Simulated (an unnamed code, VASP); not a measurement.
**C: VASP beside the unnamed code**

INCAR

```
SYSTEM = C
PREC = Accurate
ENCUT = 520
EDIFF = 1E-6
ISMEAR = 0
SIGMA = 0.15
LREAL = .FALSE.
LASPH = .TRUE.
NELM = 80
ALGO = Normal
ISIF = 2
LWAVE = .FALSE.
LCHARG = .TRUE.
GGA = PE
LELF = .TRUE.
LVHAR = .TRUE.
NBANDS = 16
```

KPOINTS

```
regular mesh
0
G
  18 18 6
  0 0 0
```

Contents of POSCAR:

```
C
1.0
    1.2332770928     -2.1858142842      0.0000000000
    1.2332770928      2.1858142842      0.0000000000
    0.0000000000      0.0000000000      8.7070207245
C
4
Direct
    0.0833329406      0.9166670594      0.7503043452
    0.5833329406      0.4166670594      0.2496956548
    0.9166670594      0.0833329406      0.2496956548
    0.4166670594      0.5833329406      0.7503043452
```

Input for the unnamed code:

```yaml
crystal:
  lattice:
    - [1.2332770928, -2.1858142842, 0.0]
    - [1.2332770928, 2.1858142842, 0.0]
    - [0.0, 0.0, 8.7070207245]
  atoms:
    - { symbol: C, position: [0.0833329406, 0.9166670594, 0.7503043452] }
    - { symbol: C, position: [0.5833329406, 0.4166670594, 0.2496956548] }
    - { symbol: C, position: [0.9166670594, 0.0833329406, 0.2496956548] }
    - { symbol: C, position: [0.4166670594, 0.5833329406, 0.7503043452] }
basis:
  ecutwfc: 520.0
kpoints:
  mp_grid: { grid: [18, 18, 6] }
hamiltonian:
  xc: pbe
  pseudopotentials: { kind: paw, paw: { folder: soft_1 } }
scf:
  occupations: { method: gaussian, width: 0.15 }
output:
  forces: true
  stress: true
  eigenvalues: true
```

Change from the starting cell: normal strain along x +0.0000, normal strain along y +0.0233.

Alike in both runs: task single point; functional PBE; k mesh 18 × 18 × 6; occupations gaussian, width 0.15 eV; no spin polarisation.

```csv
,VASP,unnamed code
version,VASP 6.6.1,unnamed code
potentials or method,"VASP PAW PBE potentials, release 64 (C)","scalar-relativistic, plane waves, PAW"
plane-wave cutoff (eV),520,520
valence electrons in the cell,16,16
```

|  | VASP | unnamed code | unnamed code less VASP |
| --- | --- | --- | --- |
| gap on the k mesh at the Fermi level (eV) | 0.14 | 0.14 | -0.001 |
| least direct gap on the mesh (eV) | 0.14 | 0.14 | -0.001 |
| pressure (GPa) | -6.5 | -6.9 | -0.33 |
| traceless stress, the component that is largest in VASP (GPa) | -10.60 | -10.78 | -0.172 |
| rms of the force components (eV/Å) | 0.085 | 0.082 | -0.0029 |

Atom by atom the forces differ by 0.003 eV/Å (rms over components). With one functional, cell and mesh, what is left measures potentials, basis and numerics.

Cost of the runs:

- unnamed code: 11 s of wall time on 2 threads of an Arm Neoverse V1, started by `dft run input.yaml --threads 2 --pin off --max-ram 4096MiB --backend cpu --events-out ev --progress --plain --runs-dir out`.

Each run was timed once on a shared host, so it is rough. A run may also have computed things that aren't shown. The unnamed code was a development build.
